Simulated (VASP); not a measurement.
# MnI3 (Pm-3m) in VASP: further runs

The runs below take MnI3 through single point, with PBE+U.

All numbers are computed with VASP 6.6.1; they aren't measurements. Logs are shortened: lines on timing, memory, paths and dates and some standing lists are left out, and cuts for length are marked.

## 1. The cell of the first run

Symmetry: Pm-3m, No. 221, cubic system. Conventional cell: a = 5.690 Å, b = 5.690 Å, c = 5.690 Å, α = 90.00°, β = 90.00°, γ = 90.00°. Within 3.7 Å of Mn (site symmetry m-3m) lie 6 I at 2.85 Å. Within 3.7 Å of I (site symmetry 4/mmm) lie 2 Mn at 2.85 Å.

## 2. Single point, PBE+U, collinear spin, ferromagnetic start

INCAR

```
PREC = Accurate ; ENCUT = 500
EDIFF = 1E-6 ; ISMEAR = 0
SIGMA = 0.05 ; LREAL = False
LASPH = True ; NELM = 200
ALGO = Normal ; ISIF = 2
LWAVE = False ; LCHARG = True
ISPIN = 2 ; MAGMOM = 4 0 0 0
LORBIT = 11 ; LMAXMIX = 4
LDAU = True ; LDAUTYPE = 2
LDAUL = 2 -1 ; LDAUU = 3.9 0
LDAUJ = 0 0 ; LDAUPRINT = 1
GGA = PE ; LELF = True
LVHAR = True ; NBANDS = 29
GGA_COMPAT = False
```

KPOINTS

```
Automatic mesh
0
Gamma
  4 4 4
```

POSCAR

```
MnI3
1.0
    5.6900000000      0.0000000000      0.0000000000
    0.0000000000      5.6900000000      0.0000000000
    0.0000000000      0.0000000000      5.6900000000
Mn I
1 3
Direct
    0.0000000000      0.0000000000      0.0000000000
    0.5000000000      0.0000000000      0.0000000000
    0.0000000000      0.0000000000      0.5000000000
    0.0000000000      0.5000000000      0.0000000000
```

Potentials or basis: VASP PAW PBE potentials, release 64 (Mn_pv, I).

Started as:

```sh
$ cat potpaw_PBE.64/Mn_pv/POTCAR potpaw_PBE.64/I/POTCAR > POTCAR
$ mpirun -np 1 vasp_std > vasp.out
```

OUTCAR:

```text
PREC = Accurate
   ENCUT = 500
   EDIFF = 1E-6
   ISMEAR = 0
   LREAL = False
   LASPH = True
   NELM = 200
   ISIF = 2
   ISPIN = 2
   LORBIT = 11
   GGA = PE

 ion  position               nearest neighbor table
   1  0.000  0.000  0.000-   2 2.85   3 2.85   4 2.85   3 2.85   4 2.85   2 2.85
   2  0.500  0.000  0.000-   1 2.85   1 2.85
   3  0.000  0.000  0.500-   1 2.85   1 2.85
   4  0.000  0.500  0.000-   1 2.85   1 2.85

  LATTYP: Found a simple cubic cell.
 ALAT       =     5.6900000000

  Lattice vectors:

 A1 = (   5.6900000000,   0.0000000000,   0.0000000000)
 A2 = (   0.0000000000,   5.6900000000,   0.0000000000)
 A3 = (   0.0000000000,   0.0000000000,   5.6900000000)

Analysis of symmetry for initial positions (statically):
=====================================================================
 Subroutine PRICEL returns:
 Original cell was already a primitive cell.

 Routine SETGRP: Setting up the symmetry group for a
 simple cubic supercell.

 Subroutine GETGRP returns: Found 48 space group operations
 (whereof 48 operations were pure point group operations)
 out of a pool of 48 trial point group operations.

The static configuration has the point symmetry O_h .

Analysis of symmetry for dynamics (positions and initial velocities):
=====================================================================
 Subroutine PRICEL returns:
 Original cell was already a primitive cell.

 Routine SETGRP: Setting up the symmetry group for a
 simple cubic supercell.

 Subroutine GETGRP returns: Found 48 space group operations
 (whereof 48 operations were pure point group operations)
 out of a pool of 48 trial point group operations.

The dynamic configuration has the point symmetry O_h .

Analysis of structural, dynamic, and magnetic symmetry:
=====================================================================
 Subroutine PRICEL returns:
 Original cell was already a primitive cell.

 Routine SETGRP: Setting up the symmetry group for a
 simple cubic supercell.
[... 164 lines left out ...]
  o =  0.9244  v =  0.0000  0.0000 -0.9985 -0.0000 -0.0544  0.0000  0.0000  0.0000  0.0000  0.0000      0.0000  0.0000  0.0000  0.0000  0.0000  0.0000  0.0000  0.0000  0.0000  0.0000
  o =  0.9244  v =  0.0000  0.0000 -0.0544 -0.0000  0.9985  0.0000  0.0000  0.0000  0.0000  0.0000      0.0000  0.0000  0.0000  0.0000  0.0000  0.0000  0.0000  0.0000  0.0000  0.0000
  o =  0.9370  v =  1.0000  0.0000  0.0000  0.0000  0.0000  0.0000  0.0000  0.0000  0.0000  0.0000      0.0000  0.0000  0.0000  0.0000  0.0000  0.0000  0.0000  0.0000  0.0000  0.0000
  o =  0.9370  v =  0.0000  0.9999  0.0000  0.0110  0.0000  0.0000  0.0000  0.0000  0.0000  0.0000      0.0000  0.0000  0.0000  0.0000  0.0000  0.0000  0.0000  0.0000  0.0000  0.0000
  o =  0.9370  v =  0.0000  0.0110  0.0000 -0.9999 -0.0000  0.0000  0.0000  0.0000  0.0000  0.0000      0.0000  0.0000  0.0000  0.0000  0.0000  0.0000  0.0000  0.0000  0.0000  0.0000

 number of electron      34.0000025 magnetization       4.3766360

 Free energy of the ion-electron system (eV)
  ---------------------------------------------------
  ext. energy  EPLUGINS =         0.00000000
  ---------------------------------------------------
  free energy    TOTEN  =       -12.83835381 eV

  energy without entropy =      -12.82811834  energy(sigma->0) =      -12.83323607

 E-fermi :   0.6984     XC(G=0):  -7.1415

 val. band max:        0.6948518929   @ k =   0.5000   0.2500   0.2500
 cond. band min:       0.7093657071   @ k =   0.2500   0.2500   0.0000
 fundamental gap:      0.0145138142
 Fermi energy:         0.6983659361

 spin component 1

 k-point     1 :       0.0000    0.0000    0.0000
  band No.  band energies     occupation
      1     -49.8083      1.00000
      2     -49.8083      1.00000
      3     -49.8083      1.00000
      4     -11.3814      1.00000
      5     -10.5211      1.00000
      6     -10.5211      1.00000
[... 309 lines left out ...]
     28       9.7517      0.00000
     29       9.7517      0.00000
 Fermi energy:         0.6983659361

 spin component 2

 k-point     1 :       0.0000    0.0000    0.0000
  band No.  band energies     occupation
      1     -44.9979      1.00000
      2     -44.9979      1.00000
      3     -44.9979      1.00000
      4     -11.4240      1.00000
      5     -10.5474      1.00000
      6     -10.5474      1.00000
[... 309 lines left out ...]
     28       9.8998      0.00000
     29       9.8998      0.00000

------------------------ aborting loop because EDIFF is reached ----------------------------------------

  FORCE on cell =-STRESS in cart. coord.  units (eV):
  Direction    XX          YY          ZZ          XY          YZ          ZX
  --------------------------------------------------------------------------------------
  -------------------------------------------------------------------------------------
  Total        0.5029373      0.5029373      0.5029373     -0.0000000     -0.0000000     -0.0000000
  in kB        4.3740894      4.3740894      4.3740894     -0.0000000     -0.0000000     -0.0000000
  external PRESSURE =       4.3740894 kB  Pullay stress =       0.0000000 kB

 VOLUME and BASIS-vectors are now :
 -----------------------------------------------------------------------------
  energy-cutoff  :      500.00
  volume of cell :      184.22
      direct lattice vectors                 reciprocal lattice vectors
     5.690000000  0.000000000  0.000000000     0.175746924  0.000000000  0.000000000
     0.000000000  5.690000000  0.000000000     0.000000000  0.175746924  0.000000000
     0.000000000  0.000000000  5.690000000     0.000000000  0.000000000  0.175746924

 POSITION                                       TOTAL-FORCE (eV/Angst)
 -----------------------------------------------------------------------------------
      0.00000      0.00000      0.00000         0.000000      0.000000      0.000000
      2.84500      0.00000      0.00000         0.000000      0.000000      0.000000
      0.00000      0.00000      2.84500         0.000000      0.000000      0.000000
      0.00000      2.84500      0.00000         0.000000      0.000000      0.000000
 -----------------------------------------------------------------------------------
    total drift:                               -0.000000     -0.000000     -0.000000

  FREE ENERGIE OF THE ION-ELECTRON SYSTEM (eV)
  ---------------------------------------------------
  free  energy   TOTEN  =       -12.8383538096 eV

  energy  without entropy=      -12.8281183378  energy(sigma->0) =      -12.83323607

 total charge

# of ion       s       p       d       tot
------------------------------------------
    1        0.224   6.156   4.865  11.245
    2        1.513   2.754   0.012   4.279
    3        1.513   2.754   0.012   4.279
    4        1.513   2.754   0.012   4.279
--------------------------------------------------
tot          4.763  14.419   4.900  24.082

 magnetization (x)

# of ion       s       p       d       tot
------------------------------------------
    1        0.049   0.036   4.429   4.514
    2        0.004  -0.098   0.004  -0.091
    3        0.004  -0.098   0.004  -0.091
    4        0.004  -0.098   0.004  -0.091
--------------------------------------------------
tot          0.060  -0.258   4.439   4.242
```

Run time: 2.2 min. Hardware: 1 thread of Intel Xeon 8259CL, shared host; peak memory 0.35 GiB.

What came out:

| Item | Value |
| --- | --- |
| Free energy | -12.8384 eV |
| Pressure | 0.4 GPa |
| Net moment | 4.38 μB per cell |
| Site moments | Mn +4.51; I -0.09 μB |
| Valence electrons inside the program's atomic spheres | Mn 11.24; I 4.28 |

Levels at points of the mesh, in eV from the Fermi level:
Spin up:
| k point | band 17 | band 18 | band 19 | band 20 | band 21 | band 22 |
| --- | --- | --- | --- | --- | --- | --- |
| (0.00, 0.00, 0.00) | -0.57 | -0.24 | -0.24 | -0.24 | 1.07 | 5.02 |
| (0.50, 0.00, 0.00) | -0.82 | -0.76 | -0.37 | -0.37 | 4.03 | 5.90 |
| (0.50, 0.50, 0.00) | -0.80 | -0.80 | 0.32 | 0.47 | 5.50 | 5.50 |
| (0.50, 0.50, 0.50) | 0.33 | 0.33 | 0.48 | 0.48 | 4.77 | 4.77 |
Spin down:
| k point | band 11 | band 12 | band 13 | band 14 | band 15 | band 16 | band 17 | band 18 | band 19 | band 20 |
| --- | --- | --- | --- | --- | --- | --- | --- | --- | --- | --- |
| (0.00, 0.00, 0.00) | -0.65 | -0.65 | -0.31 | -0.31 | -0.31 | 2.39 | 2.62 | 2.62 | 2.62 | 2.88 |
| (0.50, 0.00, 0.00) | -1.22 | -1.22 | -0.83 | -0.44 | -0.44 | 2.64 | 2.73 | 2.88 | 3.32 | 3.32 |
| (0.50, 0.50, 0.00) | -1.20 | -1.20 | -1.15 | -1.15 | 0.24 | 2.83 | 3.32 | 3.32 | 3.49 | 4.59 |
| (0.50, 0.50, 0.50) | -1.74 | -1.74 | 0.25 | 0.25 | 0.25 | 3.50 | 3.50 | 3.50 | 4.60 | 4.60 |

Eigenvalues of the final occupation matrices:
| site | spin | trace | eigenvalues |
| --- | --- | --- | --- |
| site 1 d | 1 | 4.66 | 0.92 0.92 0.94 0.94 0.94 |
| site 1 d | 2 | 0.22 | 0.02 0.02 0.02 0.08 0.08 |

Caveat: spin-orbit coupling is left out, which moves the levels of the heavy elements. The state reached can hang on the start; a lower one may exist.

[end of part 1 of 2]
